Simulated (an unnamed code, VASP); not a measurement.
Two plane-wave programs on ZnS

The input INCAR:

```
PREC = Accurate
ENCUT = 520
EDIFF = 1E-6
ISMEAR = 0
SIGMA = 0.05
LREAL = F
LASPH = T
NELM = 100
ALGO = Normal
ISIF = 2
LWAVE = F
LCHARG = T
GGA = PS
LELF = T
LVHAR = T
NBANDS = 26
```

KPOINTS

```
regular mesh
0
Gamma
  10 10 6
```

Contents of POSCAR:

```
ZnS
1.0
    3.7816222667      0.0000000000      0.0000000000
   -1.8908111334      3.2749809504      0.0000000000
    0.0000000000      0.0000000000      6.2096508764
Zn S
2 2
Direct
    0.3333333333      0.6666666667      0.0054595352
    0.6666666667      0.3333333333      0.5054595352
    0.3333333333      0.6666666667      0.3795404648
    0.6666666667      0.3333333333      0.8795404648
```

Input for the unnamed code:

```yaml
crystal:
  lattice:
    - [3.7816222667, 0.0, 0.0]
    - [-1.8908111334, 3.2749809504, 0.0]
    - [0.0, 0.0, 6.2096508764]
  atoms:
    - { symbol: Zn, position: [0.3333333333, 0.6666666667, 0.0054595352] }
    - { symbol: Zn, position: [0.6666666667, 0.3333333333, 0.5054595352] }
    - { symbol: S, position: [0.3333333333, 0.6666666667, 0.3795404648] }
    - { symbol: S, position: [0.6666666667, 0.3333333333, 0.8795404648] }
basis:
  ecutwfc: 420
  ecutrho_ratio: 4
kpoints:
  mp_grid: { grid: [10, 10, 6] }
  band_path:
    path:
      - [[0.0, 0.0, 0.0], [0.5, 0.0, 0.0], [0.33333333, 0.33333333, 0.0], [0.0, 0.0, 0.0], [0.0, 0.0, 0.5], [0.5, 0.0, 0.5], [0.33333333, 0.33333333, 0.5], [0.0, 0.0, 0.5]]
      - [[0.5, 0.0, 0.5], [0.5, 0.0, 0.0]]
      - [[0.33333333, 0.33333333, 0.5], [0.33333333, 0.33333333, 0.0]]
    npoints: 14
hamiltonian:
  xc: pbesol
scf:
  occupations: { method: gaussian, width: 0.05 }
  n_extra_bands: 15
output:
  forces: true
  stress: true
  eigenvalues: true
  populations: true
  dos: { projected: true, de: 0.02, nscf_kmesh: { grid: [15, 15, 9] } }
  bader: false
```

Alike in both runs: task single point; functional PBEsol; k mesh 10 × 10 × 6; occupations gaussian, width 0.05 eV; no spin polarisation.

|  | VASP | unnamed code |
| --- | --- | --- |
| version | VASP 6.6.1 | unnamed code |
| potentials or method | VASP PAW PBE potentials, release 64 (Zn, S) | scalar-relativistic, plane waves, PAW |
| plane-wave cutoff (eV) | 520 | 420 |
| valence electrons in the cell | 36 | 36 |

```tsv
	VASP	unnamed code	unnamed code less VASP
gap on the k mesh at the Fermi level (eV)	2.16	2.15	-0.007
least direct gap on the mesh (eV)	2.16	2.15	-0.007
pressure (GPa)	0.2	0.0	-0.19
```

VASP's potentials were made for PBE, not for PBEsol. The functional is the same, so the differences come from potentials, cutoffs and numerics.
